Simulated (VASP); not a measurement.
Here is a VASP 6.6.1 calculation.

The input INCAR:

```
  ALGO = Normal
  EDIFF = 1E-6
  ENCUT = 500
  GGA = PE
  GGA_COMPAT = False
  ISIF = 2
  ISMEAR = 0
  LASPH = True
  LCHARG = True
  LELF = True
  LREAL = False
  LVHAR = True
  LWAVE = False
  NBANDS = 15
  NELM = 120
  PREC = Accurate
  SIGMA = 0.1
```

The input KPOINTS:

```
k-points
0
Gamma
  14 14 14
```

File POSCAR:

```
HfB2
1.0
    0.0000000000      2.7160810092      2.7160810092
    2.7160810092      0.0000000000      2.7160810092
    2.7160810092      2.7160810092      0.0000000000
Hf B
1 2
Direct
    0.0000000000      0.0000000000      0.0000000000
    0.2500000000      0.2500000000      0.2500000000
    0.7500000000      0.7500000000      0.7500000000
```

Potentials or basis: VASP PAW PBE potentials, release 64 (Hf_pv, B).

The run is started by

```sh
$ cat potpaw_PBE.64/Hf_pv/POTCAR potpaw_PBE.64/B/POTCAR > POTCAR
$ mpirun -np 1 vasp_std > vasp.out
```

(1) What does it give for the band gap on the k mesh?

(2) Estimate the pressure.

## Answers

(1) zero (bands 8 and 9 overlap by 2.01 eV).

(2) 0.4 GPa.

Caveat: spin-orbit coupling is left out, which moves the levels of the heavy elements.

Timing: the PBE single point behind this (3 atoms in its input) needed 88 s on one MPI rank of Intel Xeon (Emerald Rapids). The host was shared with other jobs, which can slow a run.
